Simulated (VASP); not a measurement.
# ZrTaN (P4_2/mmc) in VASP: a series of runs

Runs on ZrTaN. Level: PBE. Tasks: relaxation of cell and atoms, single point.

Program: VASP 6.6.1. These are calculated values, not measurements. Logs are shortened: lines on timing, memory, paths and dates and some standing lists are left out, and cuts for length are marked.

**1. The cell of the first run**

The structure is tetragonal, space group P4_2/mmc (No. 131). The conventional cell has a = 3.512 Å, b = 3.512 Å, c = 6.610 Å, α = 90.00°, β = 90.00°, γ = 90.00°. Within 3.6 Å of Zr (site symmetry -4m2) lie 4 N at 2.41 Å and 8 Ta at 2.98 Å and 6 Zr at 3.31 to 3.51 Å. Ta (site symmetry mmm) has 2 N at 1.76 Å within 2.3 Å. Within 2.3 Å of N (site symmetry mmm) lie 2 Ta at 1.76 Å.

The cell was generated, and may not be a known phase.

**2. Relaxation of cell and atoms, PBE**

INCAR reads:

```
ALGO = Normal
EDIFF = 1E-6
EDIFFG = -0.04
ENCUT = 600
GGA = PE
IBRION = 2
ISIF = 3
ISMEAR = 0
LASPH = T
LCHARG = F
LREAL = F
LWAVE = F
NELM = 60
NSW = 90
PREC = Accurate
SIGMA = 0.1
```

KPOINTS reads:

```
k-points
0
Gamma
  6 6 4
```

POSCAR reads:

```
ZrTaN
1.0
    3.5123314200      0.0000000000      0.0000000000
    0.0000000000      3.5123314200      0.0000000000
    0.0000000000      0.0000000000      6.6100430400
Zr Ta N
2 2 2
Direct
    0.0000000000      0.0000000000      0.7500000000
    0.0000000000      0.0000000000      0.2500000000
    0.5000000000      0.5000000000      0.0000000000
    0.5000000000      0.5000000000      0.5000000000
    0.5000000000      0.0000000000      0.5000000000
    0.0000000000      0.5000000000      0.0000000000
```

Potentials or basis: VASP PAW PBE potentials, release 64 (Zr_sv, Ta_pv, N).

Launch:

```console
$ cat potpaw_PBE.64/Zr_sv/POTCAR potpaw_PBE.64/Ta_pv/POTCAR potpaw_PBE.64/N/POTCAR > POTCAR
$ mpirun -np 1 vasp_std > vasp.out
```

OUTCAR:

```text
EDIFF = 1E-6
   EDIFFG = -0.04
   ENCUT = 600
   GGA = PE
   IBRION = 2
   ISIF = 3
   ISMEAR = 0
   LASPH = T
   LREAL = F
   NELM = 60
   NSW = 90
   PREC = Accurate

 ion  position               nearest neighbor table
   1  0.000  0.000  0.750-   5 2.41   6 2.41   6 2.41   5 2.41   3 2.98   4 2.98   3 2.98   3 2.98
                             4 2.98   4 2.98   3 2.98   4 2.98   2 3.31   2 3.31
   2  0.000  0.000  0.250-   5 2.41   6 2.41   6 2.41   5 2.41   3 2.98   4 2.98   3 2.98   3 2.98
                             4 2.98   4 2.98   3 2.98   4 2.98   1 3.31   1 3.31
   3  0.500  0.500  0.000-   6 1.76   6 1.76   1 2.98   1 2.98   2 2.98   1 2.98   2 2.98   2 2.98
                             1 2.98   2 2.98   4 3.31   4 3.31
   4  0.500  0.500  0.500-   5 1.76   5 1.76   1 2.98   1 2.98   2 2.98   2 2.98   1 2.98   2 2.98
                             1 2.98   2 2.98   3 3.31   3 3.31
   5  0.500  0.000  0.500-   4 1.76   4 1.76   1 2.41   2 2.41   1 2.41   2 2.41
   6  0.000  0.500  0.000-   3 1.76   3 1.76   1 2.41   1 2.41   2 2.41   2 2.41

  LATTYP: Found a simple tetragonal cell.
 ALAT       =     3.5123314200
 C/A-ratio  =     1.8819531102

  Lattice vectors:

 A1 = (   3.5123314200,   0.0000000000,   0.0000000000)
 A2 = (   0.0000000000,   3.5123314200,   0.0000000000)
 A3 = (   0.0000000000,   0.0000000000,   6.6100430400)

Analysis of symmetry for initial positions (statically):
=====================================================================
 Subroutine PRICEL returns:
 Original cell was already a primitive cell.

 Routine SETGRP: Setting up the symmetry group for a
 simple tetragonal supercell.

 Subroutine GETGRP returns: Found 16 space group operations
 (whereof  8 operations were pure point group operations)
 out of a pool of 16 trial point group operations.

The static configuration has the point symmetry D_2h.
 The point group associated with its full space group is D_4h.

Analysis of symmetry for dynamics (positions and initial velocities):
=====================================================================
 Subroutine PRICEL returns:
 Original cell was already a primitive cell.

 Routine SETGRP: Setting up the symmetry group for a
 simple tetragonal supercell.

 Subroutine GETGRP returns: Found 16 space group operations
 (whereof  8 operations were pure point group operations)
 out of a pool of 16 trial point group operations.

The dynamic configuration has the point symmetry D_2h.
 The point group associated with its full space group is D_4h.

 Subroutine INISYM returns: Found 16 space group operations
 (whereof  8 operations are pure point group operations),
 and found     1 'primitive' translations

----------------------------------------------------------------------------------------

                                     Primitive cell

  volume of cell :      81.5446

  direct lattice vectors                    reciprocal lattice vectors
     3.512331420  0.000000000  0.000000000     0.284711173  0.000000000  0.000000000
     0.000000000  3.512331420  0.000000000     0.000000000  0.284711173  0.000000000
     0.000000000  0.000000000  6.610043040     0.000000000  0.000000000  0.151284945

  length of vectors
     3.512331420  3.512331420  6.610043040     0.284711173  0.284711173  0.151284945

  position of ions in fractional coordinates (direct lattice)
     0.000000000  0.000000000  0.750000000
     0.000000000  0.000000000  0.250000000
     0.500000000  0.500000000  0.000000000
     0.500000000  0.500000000  0.500000000
     0.500000000  0.000000000  0.500000000
     0.000000000  0.500000000  0.000000000

  ion indices of the primitive-cell ions
   primitive index   ion index
                 1           1
                 2           2
                 3           3
                 4           4
                 5           5
                 6           6

----------------------------------------------------------------------------------------

 KPOINTS: k-points

Automatic generation of k-mesh.
 Grid dimensions read from file:
 generate k-points for:    6    6    4

 Generating k-lattice:

  Cartesian coordinates                     Fractional coordinates (reciprocal lattice)
     0.047451862  0.000000000  0.000000000     0.166666667  0.000000000  0.000000000
     0.000000000  0.047451862  0.000000000     0.000000000  0.166666667  0.000000000
     0.000000000  0.000000000  0.037821236     0.000000000  0.000000000  0.250000000

  Length of vectors
     0.047451862  0.047451862  0.037821236

  Shift w.r.t. Gamma in fractional coordinates (k-lattice)
     0.000000000  0.000000000  0.000000000

 Subroutine IBZKPT returns following result:
 ===========================================

 Found     30 irreducible k-points:

 Following reciprocal coordinates:
            Coordinates               Weight
  0.000000  0.000000  0.000000      1.000000
  0.166667  0.000000  0.000000      4.000000
  0.333333  0.000000  0.000000      4.000000
  0.500000  0.000000  0.000000      2.000000
  0.166667  0.166667  0.000000      4.000000
  0.333333  0.166667  0.000000      8.000000
[... 16 lines left out ...]
  0.333333  0.000000  0.500000      4.000000
  0.500000  0.000000  0.500000      2.000000
 [... further k-points ...]
   k-points           NKPTS =     30   k-points in BZ     NKDIM =     30   number of bands    NBANDS=     33
   number of dos      NEDOS =    301   number of ions     NIONS =      6
   total plane-waves  NPLWV =  42336
   dimension x,y,z NGX =    28 NGY =   28 NGZ =   54
   dimension x,y,z NGXF=    56 NGYF=   56 NGZF=  108
   ions per type =               2   2   2
   NGX,Y,Z   is equivalent  to a cutoff of  13.25, 13.25, 13.58 a.u.
   NGXF,Y,Z  is equivalent  to a cutoff of  26.51, 26.51, 27.16 a.u.
 SYSTEM =  unknown system
   PREC   = accura    normal or accurate (medium, high low for compatibility)
   ISTART =      0    job   : 0-new  1-cont  2-samecut
   ICHARG =      2    charge: 1-file 2-atom 10-const
   ISPIN  =      1    spin polarized calculation?
   LNONCOLLINEAR =      F non collinear calculations
   LSORBIT =      F    spin-orbit coupling
   LASPH  =      T    aspherical Exc in radial PAW
   ENCUT  =  600.0 eV  44.10 Ry    6.64 a.u.   7.01  7.01 13.20*2*pi/ulx,y,z
   NELM   =     60;   NELMIN=  2; NELMDL= -5     # of ELM steps
   EDIFF  = 0.1E-05   stopping-criterion for ELM
   LREAL  =      F    real-space projection
   EDIFFG = -.4E-01   stopping-criterion for IOM
   NSW    =     90    number of steps for IOM
   IBRION =      2    ionic relax: 0-MD 1-quasi-New 2-CG
   NFREE  =      1    steps in history (QN), initial steepest desc. (CG)
   ISIF   =      3    stress and relaxation
   ISYM   =      2    0-nonsym 1-usesym 2-fastsym
   POTIM  = 0.5000    time-step for ionic-motion
   TEBEG  =    0.0;   TEEND  =   0.0 temperature during run
   PSTRESS=    0.0 pullay stress
   NELECT =      56.0000    total number of electrons
   NUPDOWN=      -1.0000    fix difference up-down
   EMIN   =  10.00;   EMAX   =-10.00  energy-range for DOS
   EFERMI =   0.00;   METHOD = LEGACY
   ISMEAR =     0;   SIGMA  =   0.10  broadening in eV -4-tet -1-fermi 0-gaus
   EFERMI_NEDOS =   21; number of points for ismear=-14 and -15
   IALGO  =     38    algorithm
   IMIX   =      4    mixing-type and parameters
     AMIX     =   0.40;   BMIX     =  1.00
     AMIX_MAG =   1.60;   BMIX_MAG =  1.00
  volume/ion in A,a.u.               =      13.59        91.72
  Fermi-wavevector in a.u.,A,eV,Ry     =   1.444350  2.729426 28.383748  2.086147
  Thomas-Fermi vector in A             =   2.562655
   LORBIT       =      0    0 simple, 1 ext, 2 COOP (PROOUT), +10 PAW based schemes
   GGA     = PE    functional components
   LHFCALC =     F    Hartree Fock is set to
   AEXX    =    0.0000 exact exchange contribution
   IVDW    =     0    specifies the selected vdW correction
   LEPSILON=     F    determine dielectric tensor
   LRPA    =     F    only Hartree local field effects (RPA)
 conjugate gradient relaxation of ions
 non-spin polarized calculation
 Gauss-broadening in eV      SIGMA  =   0.10
  energy-cutoff  :      600.00
  volume of cell :       81.54
 maximum number of plane-waves:      2740
   NGX = 15   NGY = 15   NGZ = 27

--------------------------------------- Ionic step        1  -------------------------------------------

 number of electron      56.0000000 magnetization

 Free energy of the ion-electron system (eV)
  ---------------------------------------------------
  ext. energy  EPLUGINS =         0.00000000
  ---------------------------------------------------
  free energy    TOTEN  =       -56.52075427 eV

  energy without entropy =      -56.51254949  energy(sigma->0) =      -56.51665188

------------------------ aborting loop because EDIFF is reached ----------------------------------------

  FORCE on cell =-STRESS in cart. coord.  units (eV):
  Direction    XX          YY          ZZ          XY          YZ          ZX
  --------------------------------------------------------------------------------------
  -------------------------------------------------------------------------------------
  Total       48.6885248     48.6885248      5.3200566     -0.0000000      0.0000000      0.0000000
  in kB      956.6254576    956.6254576    104.5277415     -0.0000000      0.0000000      0.0000000
  external PRESSURE =     672.5928856 kB  Pullay stress =       0.0000000 kB
[... 25 lines left out ...]
  energy  without entropy=      -56.5125494934  energy(sigma->0) =      -56.51665188

--------------------------------------- Ionic step        2  -------------------------------------------

 number of electron      56.0000015 magnetization

 E-fermi :   3.2378     XC(G=0):  -9.3939

 val. band max:        3.2374987679   @ k =   0.3333   0.3333   0.2500
 cond. band min:       3.2393428312   @ k =   0.5000   0.5000   0.2500
 fundamental gap:      0.0018440633
 Fermi energy:         3.2378236378

 k-point     1 :       0.0000    0.0000    0.0000
  band No.  band energies     occupation
      1     -47.0808      2.00000
      2     -47.0641      2.00000
      3     -32.4372      2.00000
      4     -32.4372      2.00000
      5     -32.4050      2.00000
      6     -32.4050      2.00000
[... 1092 lines left out ...]
  energy  without entropy=      -61.1501138493  energy(sigma->0) =      -61.15664467

--------------------------------------- Ionic step        8  -------------------------------------------

 number of electron      56.0000000 magnetization

 Free energy of the ion-electron system (eV)
  ---------------------------------------------------
  ext. energy  EPLUGINS =         0.00000000
  ---------------------------------------------------
  free energy    TOTEN  =       -61.16973642 eV

  energy without entropy =      -61.15634185  energy(sigma->0) =      -61.16303913

 E-fermi :   7.7501     XC(G=0): -11.7875

 val. band max:        7.7178696357   @ k =   0.3333   0.0000   0.5000
 cond. band min:       7.7570718471   @ k =   0.5000   0.0000   0.5000
 fundamental gap:      0.0392022115
 Fermi energy:         7.7500769874

 k-point     1 :       0.0000    0.0000    0.0000
  band No.  band energies     occupation
      1     -41.5176      2.00000
      2     -41.4618      2.00000
      3     -26.9296      2.00000
      4     -26.9296      2.00000
      5     -26.8093      2.00000
      6     -26.6749      2.00000
[... 888 lines left out ...]
  FREE ENERGIE OF THE ION-ELECTRON SYSTEM (eV)
  ---------------------------------------------------
  free  energy   TOTEN  =       -61.1697364189 eV

  energy  without entropy=      -61.1563418460  energy(sigma->0) =      -61.16303913

 reached required accuracy - stopping structural energy minimisation
```

Wall time 5 min (1 thread of Intel Xeon 6975P-C (Granite Rapids), shared host); peak memory 0.26 GiB.

Results:

- Free energy: -61.1697 eV
- Relaxed volume: 16.13 Å³/atom
- Relaxed cell: a = 3.910 Å, b = 3.910 Å, c = 6.332 Å, α = 90.00°, β = 90.00°, γ = 90.00°
- Space group after relaxing (to 0.1 Å): P4_2/mmc (No. 131)
- Pressure after relaxing: -0.2 GPa
- Band gap on the k mesh: zero (bands 28 and 29 overlap by 0.31 eV)

Final structure:
```xyz
6
Lattice="3.9096 0.0000 0.0000 0.0000 3.9096 0.0000 0.0000 0.0000 6.3323" Properties=species:S:1:pos:R:3 pbc="T T T"
Zr    0.0000    0.0000    4.7492
Zr    0.0000    0.0000    1.5831
Ta    1.9548    1.9548    0.0000
Ta    1.9548    1.9548    3.1662
N     1.9548    0.0000    3.1662
N     0.0000    1.9548    0.0000
```

Caveat: the volume moved by over 15 % at a fixed basis, so the end points are rough; spin-orbit coupling is left out, which moves the levels of the heavy elements.

**3. Single point, PBE**

This run uses another cell than the first one, of 16.07 Å³/atom.

INCAR reads:

```
PREC = Accurate
ENCUT = 520
EDIFF = 1E-7
ISMEAR = 0
SIGMA = 0.1
LREAL = F
LASPH = T
NELM = 60
ALGO = Normal
ISIF = 2
LWAVE = F
LCHARG = F
GGA = PE
NBANDS = 37
```

KPOINTS reads:

```
regular mesh
0
Gamma
  10 10 6
```

Changes to POSCAR since step 2:

```diff
@@ -2,5 +2,5 @@
 1.0
-    3.5123314200      0.0000000000      0.0000000000
-    0.0000000000      3.5123314200      0.0000000000
-    0.0000000000      0.0000000000      6.6100430400
+    3.9111939869      0.0000000000      0.0000000000
+    0.0000000000      3.9111939869      0.0000000000
+    0.0000000000      0.0000000000      6.3028903533
 Zr Ta N
```

Potentials or basis: VASP PAW PBE potentials, release 64 (Zr_sv, Ta_pv, N).

Launch:

```console
$ cat potpaw_PBE.64/Zr_sv/POTCAR potpaw_PBE.64/Ta_pv/POTCAR potpaw_PBE.64/N/POTCAR > POTCAR
$ mpirun -np 1 vasp_std > vasp.out
```

Wall time 2.3 min (1 thread of Intel Xeon 6975P-C (Granite Rapids), shared host); peak memory 0.38 GiB.

It converged, with:

```
Free energy            : -61.1723 eV
Pressure               : 0.3 GPa
Band gap on the k mesh : zero (bands 28 and 29 overlap by 0.37 eV)
```

Stress tensor (GPa, compression positive):
```
0.42 0.00 0.00
0.00 0.42 0.00
0.00 0.00 0.01
```

Levels at points of the mesh, in eV from the Fermi level:
| k point | band 26 | band 27 | band 28 | band 29 | band 30 | band 31 |
| --- | --- | --- | --- | --- | --- | --- |
| (0.00, 0.00, 0.00) | -1.18 | -0.56 | -0.56 | 0.75 | 0.90 | 1.10 |
| (0.50, 0.00, 0.00) | -1.08 | -1.05 | -0.19 | 0.11 | 1.20 | 1.52 |
| (0.50, 0.50, 0.00) | -0.91 | -0.54 | -0.54 | 0.50 | 1.34 | 1.92 |
| (0.00, 0.00, 0.50) | -1.64 | -0.52 | -0.52 | 0.13 | 0.13 | 0.26 |
| (0.50, 0.00, 0.50) | -1.36 | -1.32 | -0.20 | 0.03 | 0.66 | 0.75 |
| (0.50, 0.50, 0.50) | -1.16 | -0.79 | -0.79 | 1.76 | 1.76 | 1.90 |

Caveat: spin-orbit coupling is left out, which moves the levels of the heavy elements.

**4. Single point, PBE, collinear spin**

This run uses another cell than the first one, of 16.10 Å³/atom.

INCAR reads:

```
ALGO = Normal
EDIFF = 1E-7
ENCUT = 520
GGA = PE
ISIF = 2
ISMEAR = 0
ISPIN = 2
LASPH = T
LCHARG = F
LMAXMIX = 4
LORBIT = 11
LREAL = F
LWAVE = F
MAGMOM = 0 0 1 1 0 0
NBANDS = 41
NELM = 150
PREC = Accurate
SIGMA = 0.1
```

KPOINTS reads:

```
k-points
0
Gamma
  4 4 4
```

Changes to POSCAR since step 3:

```diff
@@ -2,5 +2,5 @@
 1.0
-    3.9111939869      0.0000000000      0.0000000000
-    0.0000000000      3.9111939869      0.0000000000
-    0.0000000000      0.0000000000      6.3028903533
+    3.9064368847      0.0000000000      0.0000000000
+    0.0000000000      3.9064368847      0.0000000000
+    0.0000000000      0.0000000000      6.3304102373
 Zr Ta N
```

Launch:

```console
$ cat potpaw_PBE.64/Zr_sv/POTCAR potpaw_PBE.64/Ta_pv/POTCAR potpaw_PBE.64/N/POTCAR > POTCAR
$ mpirun -np 1 vasp_std > vasp.out
```

It took 75 s on 1 thread of Intel Xeon 6975P-C (Granite Rapids), shared host; peak memory 0.29 GiB.

It converged, with:

| Quantity | Value |
| --- | --- |
| Free energy | -61.1861 eV |
| Pressure | 0.2 GPa |
| Band gap on the k mesh | zero (filled and empty bands overlap) |
| Net moment | 0.00 μB per cell |
| Valence electrons inside the program's atomic spheres | Zr 9.73; Ta 8.98; N 3.75 |

Stress tensor (GPa, compression positive):
```
 0.45  0.00  0.00
 0.00  0.45  0.00
 0.00  0.00 -0.39
```

Levels at points of the mesh, in eV from the Fermi level:
Spin up:
```csv
k point,band 26,band 27,band 28,band 29,band 30,band 31
"(0.00, 0.00, 0.00)",-1.21,-0.57,-0.57,0.74,0.85,1.02
"(0.50, 0.00, 0.00)",-1.13,-1.11,-0.27,0.06,1.14,1.43
"(0.50, 0.50, 0.00)",-0.98,-0.61,-0.61,0.48,1.33,1.88
"(0.00, 0.00, 0.50)",-1.70,-0.56,-0.56,0.10,0.10,0.21
"(0.50, 0.00, 0.50)",-1.38,-1.35,-0.25,0.00,0.59,0.67
"(0.50, 0.50, 0.50)",-1.21,-0.84,-0.84,1.71,1.71,1.88
```
Spin down:
```tsv
k point	band 25	band 26	band 27	band 28	band 29	band 30	band 31	band 32
(0.00, 0.00, 0.00)	-2.48	-1.21	-0.57	-0.57	0.74	0.85	1.02	1.02
(0.50, 0.00, 0.00)	-2.06	-1.13	-1.11	-0.27	0.06	1.14	1.43	1.50
(0.50, 0.50, 0.00)	-1.34	-0.98	-0.61	-0.61	0.48	1.33	1.88	2.21
(0.00, 0.00, 0.50)	-1.70	-1.70	-0.56	-0.56	0.10	0.10	0.21	0.21
(0.50, 0.00, 0.50)	-1.47	-1.38	-1.35	-0.25	0.00	0.59	0.67	0.88
(0.50, 0.50, 0.50)	-1.21	-1.21	-0.84	-0.84	1.71	1.71	1.88	1.88
```

Caveat: the k points lie up to 0.40 Å⁻¹ apart; spin-orbit coupling is left out, which moves the levels of the heavy elements.

(Continued in part 2 of 2.)

The gap in the log of VASP goes by the Fermi energy; the results here count the filled bands.